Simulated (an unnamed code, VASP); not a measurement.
# Two plane-wave programs on Cu

```
Cu
1.0
     1.26035    0.72767    6.16880
    -1.26035    0.72767    6.16880
     0.00000   -1.45533    6.16880
Cu
3
Direct
  0.00000 0.00000 0.00000
  0.77761 0.77761 0.77761
  0.22239 0.22239 0.22239
```

Alike in both runs: functional PBEsol; k mesh 18 × 18 × 18; occupations gaussian, width 0.1 eV; no spin polarisation.

The unnamed code relaxed the structure, and its values are those at the end. VASP's run is a single point on that final structure, the one shown.

|  | VASP | unnamed code |
| --- | --- | --- |
| version | VASP 6.6.1 | unnamed code |
| potentials or method | VASP PAW PBE potentials, release 64 (Cu) | scalar-relativistic, plane waves, PAW |
| plane-wave cutoff (eV) | 520 | 420 |
| valence electrons in the cell | 33 | 57 |

The unnamed code gave:

```
gap on the k mesh at the Fermi level (eV) : none
pressure (GPa)                            : 0.0
```

**Question.** Which values does VASP return?

**Answer.** gap on the k mesh at the Fermi level (eV): none; pressure (GPa): 0.8.

VASP's potentials were made for PBE, not for PBEsol. A gap of «none» marks a metal or a gap that the smearing closes. VASP's potentials hold 33 valence electrons a cell and the unnamed code's 57, so a difference there can come from the potentials and not from the codes.

Run times:

|  | unnamed code | VASP |
| --- | --- | --- |
| wall time | 154 s | not given |
| run on | 1 thread | 1 core |
| processor | Arm Neoverse V2 | Intel Xeon 6975P-C (Granite Rapids) |
| launch command | `dft run input.yaml --threads 1 --pin off --max-ram 2560MiB --backend cpu --events-out ev --progress --plain --runs-dir out` | `mpirun -np 1 vasp_std > vasp.out` |

Each run was timed once on a shared host, so it is rough. The unnamed code's time covers its whole relaxation, of 4 steps. The unnamed code was a development build. These times show the scale of the cost.
